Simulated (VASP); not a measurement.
Set up this calculation in VASP 6.6.1, as the native input.

* Task: single point
* Functional: HSE06
* Potentials or basis: VASP PAW PBE potentials, release 64 (B, P)
* Cutoff: 420 eV
* k mesh: 6 × 6 × 1
* Occupations: gaussian, width 0.04 eV
* Spin: no spin polarisation
* Dipole correction: yes
* Grid for exact exchange (PRECFOCK): Normal
* Further INCAR settings: ALGO = Normal; EDIFF = 1e-06; NBANDS = 11
* Share of exact exchange: 0.25
* Screening parameter: 0.2079 1/Å

The system is BP, a slab with vacuum.

```xyz
2
Lattice="3.2490 0.0000 0.0000 -1.6245 2.8137 0.0000 0.0000 0.0000 22.8000" Properties=species:S:1:pos:R:3 pbc="T T T"
B     0.0000    1.8758    7.5168
P     1.6245    0.9379    7.5206
```

One way to write it, as run:

POSCAR

```
BP
1.0
    3.2489531459      0.0000000000      0.0000000000
   -1.6244765729      2.8136759601      0.0000000000
    0.0000000000      0.0000000000     22.8000000000
B P
1 1
Direct
    0.3333333333      0.6666666667      0.3296844128
    0.6666666667      0.3333333333      0.3298519588
```

INCAR.step1

```
PREC     = Accurate       # precision mode
ENCUT    = 420            # plane-wave cutoff, eV
EDIFF    = 1E-5           # SCF threshold, eV
ISMEAR   = 0              # smearing method
SIGMA    = 0.04           # smearing width, eV
LREAL    = False          # projectors in reciprocal space
LASPH    = True           # aspherical terms in the spheres
NELM     = 120            # most SCF steps
ALGO     = Normal         # electronic algorithm
ISIF     = 2              # what is computed and relaxed
LWAVE    = True           # write WAVECAR
LCHARG   = False          # write CHGCAR
LDIPOL   = True         
IDIPOL   = 3            
DIPOL    = 0.5 0.5 0.330
NBANDS   = 11             # bands
GGA      = PE             # functional
GGA_COMPAT= False        
NELMDL   = -8
```

INCAR.step2

```
PREC     = Accurate       # precision mode
ENCUT    = 420            # plane-wave cutoff, eV
EDIFF    = 1E-6           # SCF threshold, eV
ISMEAR   = 0              # smearing method
SIGMA    = 0.04           # smearing width, eV
LREAL    = False          # projectors in reciprocal space
LASPH    = True           # aspherical terms in the spheres
NELM     = 120            # most SCF steps
ALGO     = Normal         # electronic algorithm
ISIF     = 2              # what is computed and relaxed
LWAVE    = False          # write WAVECAR
LCHARG   = False          # write CHGCAR
LDIPOL   = True         
IDIPOL   = 3            
DIPOL    = 0.5 0.5 0.330
GGA      = PE             # functional
LHFCALC  = True           # exact exchange
HFSCREEN = 0.2079         # screening, 1/A
PRECFOCK = Normal       
NBANDS   = 11             # bands
ISTART   = 1            
GGA_COMPAT= False
```

KPOINTS

```
regular mesh
0
Gamma
  6 6 1
```

Potentials or basis: VASP PAW PBE potentials, release 64 (B, P).

Command:

```console
$ cat potpaw_PBE.64/B/POTCAR potpaw_PBE.64/P/POTCAR > POTCAR
$ cp INCAR.step1 INCAR
$ mpirun -np 1 vasp_std > vasp.out
$ cp INCAR.step2 INCAR
$ mpirun -np 1 vasp_std > vasp.out
```

It gave:

* Largest force: 0.012 eV/Å
* Band gap on the k mesh: 1.42 eV

Caveat: the PAW data sets were made with another functional, which shifts forces and pressure a little.

Run time: 8.1 min on 1 thread of Intel Xeon 8481C, on a shared host, peak memory 0.39 GiB.
